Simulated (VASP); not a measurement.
# CoSi (P2_13) in VASP: notebook

CoSi is run at these levels: PBE; tasks: single point, relaxation of cell and atoms.

All numbers are computed with VASP 6.6.1; they aren't measurements. Logs are shortened: lines on timing, memory, paths and dates and some standing lists are left out, and cuts for length are marked.

**1. The cell of the first run**

It takes space group P2_13 (No. 198, cubic). Conventional cell: a = 4.460 Å, b = 4.460 Å, c = 4.460 Å, α = 90.00°, β = 90.00°, γ = 90.00°. Co (site symmetry 3) has 7 Si at 2.33 to 2.45 Å and 6 Co at 2.74 Å within 3.1 Å. Within 3.1 Å of Si (site symmetry 3) lie 7 Co at 2.33 to 2.45 Å and 6 Si at 2.76 Å.

**2. Single point, PBE (11.09 Å³/atom)**

The input, INCAR:

```
SYSTEM = CoSi
ALGO = Normal
EDIFF = 1E-6
ENCUT = 520
GGA = PE
ISIF = 2
ISMEAR = 0
LASPH = .TRUE.
LCHARG = .FALSE.
LREAL = .FALSE.
LWAVE = .FALSE.
NBANDS = 36
NELM = 100
PREC = Accurate
SIGMA = 0.05
```

The input, KPOINTS:

```
k-points
0
G
  8 8 8
  0 0 0
```

The input, POSCAR:

```
CoSi
1.0
    4.4601375776      0.0000000000      0.0000000000
    0.0000000000      4.4601375776      0.0000000000
    0.0000000000      0.0000000000      4.4601375776
Co Si
4 4
Direct
    0.1441349794      0.1441349794      0.1441349794
    0.3558650206      0.8558650206      0.6441349794
    0.6441349794      0.3558650206      0.8558650206
    0.8558650206      0.6441349794      0.3558650206
    0.8429213557      0.8429213557      0.8429213557
    0.6570786443      0.1570786443      0.3429213557
    0.3429213557      0.6570786443      0.1570786443
    0.1570786443      0.3429213557      0.6570786443
```

Potentials or basis: VASP PAW PBE potentials, release 64 (Co, Si).

The run is started by

```
$ cat potpaw_PBE.64/Co/POTCAR potpaw_PBE.64/Si/POTCAR > POTCAR
$ mpirun -np 1 vasp_std > vasp.out
```

OUTCAR:

```text
SYSTEM = CoSi
   EDIFF = 1E-6
   ENCUT = 520
   GGA = PE
   ISIF = 2
   ISMEAR = 0
   LASPH = .TRUE.
   LREAL = .FALSE.
   NELM = 100
   PREC = Accurate

 ion  position               nearest neighbor table
   1  0.144  0.144  0.144-   5 2.33   6 2.35   7 2.35   8 2.35   7 2.45   8 2.45   6 2.45   2 2.74
                             2 2.74   4 2.74   3 2.74   4 2.74   3 2.74
   2  0.356  0.856  0.644-   6 2.33   5 2.35   7 2.35   8 2.35   7 2.45   8 2.45   5 2.45   1 2.74
                             1 2.74   3 2.74   4 2.74   4 2.74   3 2.74
   3  0.644  0.356  0.856-   7 2.33   6 2.35   5 2.35   8 2.35   8 2.45   6 2.45   5 2.45   4 2.74
                             4 2.74   1 2.74   2 2.74   2 2.74   1 2.74
   4  0.856  0.644  0.356-   8 2.33   6 2.35   7 2.35   5 2.35   6 2.45   5 2.45   7 2.45   3 2.74
                             3 2.74   1 2.74   1 2.74   2 2.74   2 2.74
   5  0.843  0.843  0.843-   1 2.33   2 2.35   3 2.35   4 2.35   3 2.45   4 2.45   2 2.45   6 2.76
                             7 2.76   8 2.76   6 2.76   8 2.76   7 2.76
   6  0.657  0.157  0.343-   2 2.33   1 2.35   3 2.35   4 2.35   3 2.45   4 2.45   1 2.45   8 2.76
                             5 2.76   5 2.76   7 2.76   7 2.76   8 2.76
   7  0.343  0.657  0.157-   3 2.33   2 2.35   1 2.35   4 2.35   4 2.45   2 2.45   1 2.45   8 2.76
                             5 2.76   8 2.76   6 2.76   6 2.76   5 2.76
   8  0.157  0.343  0.657-   4 2.33   2 2.35   3 2.35   1 2.35   2 2.45   1 2.45   3 2.45   7 2.76
                             5 2.76   7 2.76   5 2.76   6 2.76   6 2.76

  LATTYP: Found a simple cubic cell.
 ALAT       =     4.4601375776

  Lattice vectors:

 A1 = (   4.4601375776,   0.0000000000,   0.0000000000)
 A2 = (   0.0000000000,   4.4601375776,   0.0000000000)
 A3 = (   0.0000000000,   0.0000000000,   4.4601375776)

Analysis of symmetry for initial positions (statically):
=====================================================================
 Subroutine PRICEL returns:
 Original cell was already a primitive cell.

 Routine SETGRP: Setting up the symmetry group for a
 simple cubic supercell.

 Subroutine GETGRP returns: Found 12 space group operations
 (whereof  3 operations were pure point group operations)
 out of a pool of 48 trial point group operations.

The static configuration has the point symmetry C_3 .
 The point group associated with its full space group is T   .

Analysis of symmetry for dynamics (positions and initial velocities):
=====================================================================
 Subroutine PRICEL returns:
 Original cell was already a primitive cell.

 Routine SETGRP: Setting up the symmetry group for a
 simple cubic supercell.

 Subroutine GETGRP returns: Found 12 space group operations
 (whereof  3 operations were pure point group operations)
 out of a pool of 48 trial point group operations.

The dynamic configuration has the point symmetry C_3 .
 The point group associated with its full space group is T   .

 Subroutine INISYM returns: Found 12 space group operations
 (whereof  3 operations are pure point group operations),
 and found     1 'primitive' translations

----------------------------------------------------------------------------------------

                                     Primitive cell

  volume of cell :      88.7247

  direct lattice vectors                    reciprocal lattice vectors
     4.460137578  0.000000000  0.000000000     0.224208330  0.000000000  0.000000000
     0.000000000  4.460137578  0.000000000     0.000000000  0.224208330  0.000000000
     0.000000000  0.000000000  4.460137578     0.000000000  0.000000000  0.224208330

  length of vectors
     4.460137578  4.460137578  4.460137578     0.224208330  0.224208330  0.224208330

  position of ions in fractional coordinates (direct lattice)
     0.144134979  0.144134979  0.144134979
     0.355865021  0.855865021  0.644134979
     0.644134979  0.355865021  0.855865021
     0.855865021  0.644134979  0.355865021
     0.842921356  0.842921356  0.842921356
     0.657078644  0.157078644  0.342921356
     0.342921356  0.657078644  0.157078644
     0.157078644  0.342921356  0.657078644

  ion indices of the primitive-cell ions
   primitive index   ion index
                 1           1
                 2           2
                 3           3
                 4           4
                 5           5
                 6           6
                 7           7
                 8           8

----------------------------------------------------------------------------------------

 KPOINTS: k-points

Automatic generation of k-mesh.
 Grid dimensions read from file:
 generate k-points for:    8    8    8

 Generating k-lattice:

  Cartesian coordinates                     Fractional coordinates (reciprocal lattice)
     0.028026041  0.000000000  0.000000000     0.125000000  0.000000000  0.000000000
     0.000000000  0.028026041  0.000000000     0.000000000  0.125000000  0.000000000
     0.000000000  0.000000000  0.028026041     0.000000000  0.000000000  0.125000000

  Length of vectors
     0.028026041  0.028026041  0.028026041

  Shift w.r.t. Gamma in fractional coordinates (k-lattice)
     0.000000000  0.000000000  0.000000000

 Subroutine IBZKPT returns following result:
 ===========================================

 Found     45 irreducible k-points:

 Following reciprocal coordinates:
            Coordinates               Weight
  0.000000  0.000000  0.000000      1.000000
  0.125000  0.000000  0.000000      6.000000
  0.250000  0.000000  0.000000      6.000000
  0.375000  0.000000  0.000000      6.000000
  0.500000  0.000000  0.000000      3.000000
  0.125000  0.125000  0.000000     12.000000
[... 16 lines left out ...]
  0.250000  0.125000  0.125000     24.000000
  0.375000  0.125000  0.125000     24.000000
 [... further k-points ...]
   k-points           NKPTS =     45   k-points in BZ     NKDIM =     45   number of bands    NBANDS=     36
   number of dos      NEDOS =    301   number of ions     NIONS =      8
   total plane-waves  NPLWV =  46656
   dimension x,y,z NGX =    36 NGY =   36 NGZ =   36
   dimension x,y,z NGXF=    72 NGYF=   72 NGZF=   72
   ions per type =               4   4
   NGX,Y,Z   is equivalent  to a cutoff of  13.42, 13.42, 13.42 a.u.
   NGXF,Y,Z  is equivalent  to a cutoff of  26.84, 26.84, 26.84 a.u.
 SYSTEM =  CoSi
   PREC   = accura    normal or accurate (medium, high low for compatibility)
   ISTART =      0    job   : 0-new  1-cont  2-samecut
   ICHARG =      2    charge: 1-file 2-atom 10-const
   ISPIN  =      1    spin polarized calculation?
   LNONCOLLINEAR =      F non collinear calculations
   LSORBIT =      F    spin-orbit coupling
   LASPH  =      T    aspherical Exc in radial PAW
   ENCUT  =  520.0 eV  38.22 Ry    6.18 a.u.   8.29  8.29  8.29*2*pi/ulx,y,z
   NELM   =    100;   NELMIN=  2; NELMDL= -5     # of ELM steps
   EDIFF  = 0.1E-05   stopping-criterion for ELM
   LREAL  =      F    real-space projection
   EDIFFG = 0.1E-04   stopping-criterion for IOM
   NSW    =      0    number of steps for IOM
   IBRION =     -1    ionic relax: 0-MD 1-quasi-New 2-CG
   NFREE  =      0    steps in history (QN), initial steepest desc. (CG)
   ISIF   =      2    stress and relaxation
   ISYM   =      2    0-nonsym 1-usesym 2-fastsym
   POTIM  = 0.5000    time-step for ionic-motion
   TEBEG  =    0.0;   TEEND  =   0.0 temperature during run
   PSTRESS=    0.0 pullay stress
   NELECT =      52.0000    total number of electrons
   NUPDOWN=      -1.0000    fix difference up-down
   EMIN   =  10.00;   EMAX   =-10.00  energy-range for DOS
   EFERMI =   0.00;   METHOD = LEGACY
   ISMEAR =     0;   SIGMA  =   0.05  broadening in eV -4-tet -1-fermi 0-gaus
   EFERMI_NEDOS =   21; number of points for ismear=-14 and -15
   IALGO  =     38    algorithm
   IMIX   =      4    mixing-type and parameters
     AMIX     =   0.40;   BMIX     =  1.00
     AMIX_MAG =   1.60;   BMIX_MAG =  1.00
  volume/ion in A,a.u.               =      11.09        74.84
  Fermi-wavevector in a.u.,A,eV,Ry     =   1.370022  2.588967 25.537613  1.876962
  Thomas-Fermi vector in A             =   2.495846
   LORBIT       =      0    0 simple, 1 ext, 2 COOP (PROOUT), +10 PAW based schemes
   GGA     = PE    functional components
   LHFCALC =     F    Hartree Fock is set to
   AEXX    =    0.0000 exact exchange contribution
   IVDW    =     0    specifies the selected vdW correction
   LEPSILON=     F    determine dielectric tensor
   LRPA    =     F    only Hartree local field effects (RPA)
 non-spin polarized calculation
 Gauss-broadening in eV      SIGMA  =   0.05
  energy-cutoff  :      520.00
  volume of cell :       88.72
 maximum number of plane-waves:      2440
 NGX is ok and might be reduce to    36
   NGX = 17   NGY = 17   NGZ = 17

 number of electron      52.0000014 magnetization

 Free energy of the ion-electron system (eV)
  ---------------------------------------------------
  ext. energy  EPLUGINS =         0.00000000
  ---------------------------------------------------
  free energy    TOTEN  =       -54.72466997 eV

  energy without entropy =      -54.72250231  energy(sigma->0) =      -54.72358614

 E-fermi :  11.8029     XC(G=0): -12.7669

 val. band max:       11.8007112048   @ k =   0.5000   0.5000   0.3750
 cond. band min:      11.9347823560   @ k =   0.5000   0.3750   0.3750
 fundamental gap:      0.1340711512
 Fermi energy:        11.8028850643

 k-point     1 :       0.0000    0.0000    0.0000
  band No.  band energies     occupation
      1      -1.6997      2.00000
      2       3.7236      2.00000
      3       3.7236      2.00000
      4       3.7236      2.00000
      5       6.4234      2.00000
      6       6.4234      2.00000
[... 28 lines left out ...]
     35      15.3043      0.00000
     36      16.6163      0.00000

 k-point     2 :       0.1250    0.0000    0.0000
  band No.  band energies     occupation
      1      -1.5851      2.00000
      2       2.9377      2.00000
      3       3.7975      2.00000
      4       4.2886      2.00000
      5       5.9934      2.00000
      6       6.4927      2.00000
[... 28 lines left out ...]
     35      15.7017      0.00000
     36      17.0530      0.00000

 k-point     3 :       0.2500    0.0000    0.0000
  band No.  band energies     occupation
      1      -1.2447      2.00000
      2       1.9676      2.00000
      3       4.0130      2.00000
      4       4.7333      2.00000
      5       5.8040      2.00000
      6       6.6460      2.00000
[... 28 lines left out ...]
     35      16.3950      0.00000
     36      17.0880      0.00000

 k-point     4 :       0.3750    0.0000    0.0000
  band No.  band energies     occupation
      1      -0.6892      2.00000
      2       0.9686      2.00000
      3       4.3480      2.00000
      4       4.9748      2.00000
      5       5.8042      2.00000
      6       6.6050      2.00000
[... 28 lines left out ...]
     35      16.5810      0.00000
     36      17.2438      0.00000

 k-point     5 :       0.5000    0.0000    0.0000
  band No.  band energies     occupation
      1       0.0608      2.00000
      2       0.0608      2.00000
      3       4.7404      2.00000
      4       4.7404      2.00000
      5       6.1714      2.00000
      6       6.1714      2.00000
[... 655 lines left out ...]
 k-point    22 :       0.1250    0.1250    0.1250
  band No.  band energies     occupation
      1      -1.3575      2.00000
      2       2.6930      2.00000
      3       3.3487      2.00000
      4       4.5227      2.00000
      5       5.9821      2.00000
      6       6.6806      2.00000
[... 28 lines left out ...]
     35      16.4860      0.00000
     36      16.5473      0.00000

 k-point    23 :       0.2500    0.1250    0.1250
  band No.  band energies     occupation
      1      -1.0205      2.00000
      2       2.0687      2.00000
      3       3.3939      2.00000
      4       4.6351      2.00000
      5       5.8519      2.00000
      6       6.5132      2.00000
[... 28 lines left out ...]
     35      16.2553      0.00000
     36      16.8143      0.00000

 k-point    24 :       0.3750    0.1250    0.1250
  band No.  band energies     occupation
      1      -0.4715      2.00000
      2       1.1483      2.00000
      3       3.7523      2.00000
      4       4.6740      2.00000
      5       5.5774      2.00000
      6       6.2983      2.00000
[... 28 lines left out ...]
     35      16.5732      0.00000
     36      17.3387      0.00000

 [... further k-points ...]

------------------------ aborting loop because EDIFF is reached ----------------------------------------

  FORCE on cell =-STRESS in cart. coord.  units (eV):
  Direction    XX          YY          ZZ          XY          YZ          ZX
  --------------------------------------------------------------------------------------
  -------------------------------------------------------------------------------------
  Total       -2.3452613     -2.3452613     -2.3452613      0.0000000      0.0000000      0.0000000
  in kB      -42.3503545    -42.3503545    -42.3503545      0.0000000      0.0000000      0.0000000
  external PRESSURE =     -42.3503545 kB  Pullay stress =       0.0000000 kB

 VOLUME and BASIS-vectors are now :
 -----------------------------------------------------------------------------
  energy-cutoff  :      520.00
  volume of cell :       88.72
      direct lattice vectors                 reciprocal lattice vectors
     4.460137578  0.000000000  0.000000000     0.224208330  0.000000000  0.000000000
     0.000000000  4.460137578  0.000000000     0.000000000  0.224208330  0.000000000
     0.000000000  0.000000000  4.460137578     0.000000000  0.000000000  0.224208330

 POSITION                                       TOTAL-FORCE (eV/Angst)
 -----------------------------------------------------------------------------------
      0.64286      0.64286      0.64286         0.002585      0.002585      0.002585
      1.58721      3.81728      2.87293        -0.002585     -0.002585      0.002585
      2.87293      1.58721      3.81728         0.002585     -0.002585     -0.002585
      3.81728      2.87293      1.58721        -0.002585      0.002585     -0.002585
      3.75955      3.75955      3.75955        -0.001665     -0.001665     -0.001665
      2.93066      0.70059      1.52948         0.001665      0.001665     -0.001665
      1.52948      2.93066      0.70059        -0.001665      0.001665      0.001665
      0.70059      1.52948      2.93066         0.001665     -0.001665      0.001665
 -----------------------------------------------------------------------------------
    total drift:                               -0.000000      0.000000      0.000000

  FREE ENERGIE OF THE ION-ELECTRON SYSTEM (eV)
  ---------------------------------------------------
  free  energy   TOTEN  =       -54.7246699686 eV

  energy  without entropy=      -54.7225023126  energy(sigma->0) =      -54.72358614
```

Run time: 3.8 min. Hardware: 1 thread of Intel Xeon 8259CL, shared host; peak memory 0.27 GiB.

Results:

| Property | Result |
| --- | --- |
| Free energy | -54.7247 eV |
| Pressure | -4.2 GPa |
| Largest force | 0.004 eV/Å |
| Band gap on the k mesh | zero (bands 26 and 27 overlap by 0.21 eV) |

Forces in eV/Å, atoms in the order of the input:
```
Co   0.003  0.003  0.003
Co  -0.003 -0.003  0.003
Co   0.003 -0.003 -0.003
Co  -0.003  0.003 -0.003
Si  -0.002 -0.002 -0.002
Si   0.002  0.002 -0.002
Si  -0.002  0.002  0.002
Si   0.002 -0.002  0.002
```

Caveat: the cell stands under tension; the run has no spin polarisation.

**3. Single point, PBE (11.31 Å³/atom)**

This run uses another cell than the first one, of 11.31 Å³/atom.

The input, INCAR:

```
SYSTEM = CoSi
  PREC = Accurate
  ENCUT = 520
  EDIFF = 1E-6
  ISMEAR = 0
  SIGMA = 0.05
  LREAL = .False.
  LASPH = .True.
  NELM = 60
  ALGO = Normal
  ISIF = 2
  LWAVE = .False.
  LCHARG = .False.
  GGA = PE
  NBANDS = 36
```

The input, KPOINTS:

```
regular mesh
0
Gamma
  8 8 8
  0 0 0
```

The input, POSCAR:

```
CoSi
1.0
    4.4891003215      0.0000000000      0.0000000000
    0.0000000000      4.4891003215      0.0000000000
    0.0000000000      0.0000000000      4.4891003215
Co Si
4 4
Direct
    0.1430581280      0.1430581280      0.1430581280
    0.3569418720      0.8569418720      0.6430581280
    0.6430581280      0.3569418720      0.8569418720
    0.8569418720      0.6430581280      0.3569418720
    0.8425924642      0.8425924642      0.8425924642
    0.6574075358      0.1574075358      0.3425924642
    0.3425924642      0.6574075358      0.1574075358
    0.1574075358      0.3425924642      0.6574075358
```

Potentials or basis: VASP PAW PBE potentials, release 64 (Co, Si).

The run is started by

```
$ cat potpaw_PBE.64/Co/POTCAR potpaw_PBE.64/Si/POTCAR > POTCAR
$ mpirun -np 1 vasp_std > vasp.out
```

It took 3.4 min on 1 thread of Intel Xeon 8259CL, shared host; peak memory 0.27 GiB.

The run converged. Its results:

- Free energy: -54.6584 eV
- Pressure: -7.9 GPa
- Largest force: 0.007 eV/Å
- Band gap on the k mesh: zero (bands 26 and 27 overlap by 0.20 eV)

Forces on the atoms (eV/Å):
```
Co   0.004  0.004  0.004
Co  -0.004 -0.004  0.004
Co   0.004 -0.004 -0.004
Co  -0.004  0.004 -0.004
Si  -0.003 -0.003 -0.003
Si   0.003  0.003 -0.003
Si  -0.003  0.003  0.003
Si   0.003 -0.003  0.003
```

Levels at points of the mesh, in eV from the Fermi level:
```tsv
k point	band 23	band 24	band 25	band 26	band 27	band 28	band 29	band 30
(0.00, 0.00, 0.00)	-0.73	-0.73	-0.01	-0.01	-0.01	2.32	2.32	2.32
(0.50, 0.00, 0.00)	-0.62	-0.62	-0.45	-0.45	0.96	0.96	1.36	1.36
(0.50, 0.50, 0.00)	-0.95	-0.95	-0.03	-0.03	0.54	0.54	1.86	1.86
(0.50, 0.50, 0.50)	-1.14	-1.14	-0.21	-0.21	-0.21	-0.21	5.13	5.13
```

Caveat: the cell stands under tension; the run has no spin polarisation. Spin polarisation is off, so any magnetic state and its effect on volume and gap are missing.

(Part 1 of 2 ends here.)

The gap in the log of VASP goes by the Fermi energy; the results here count the filled bands.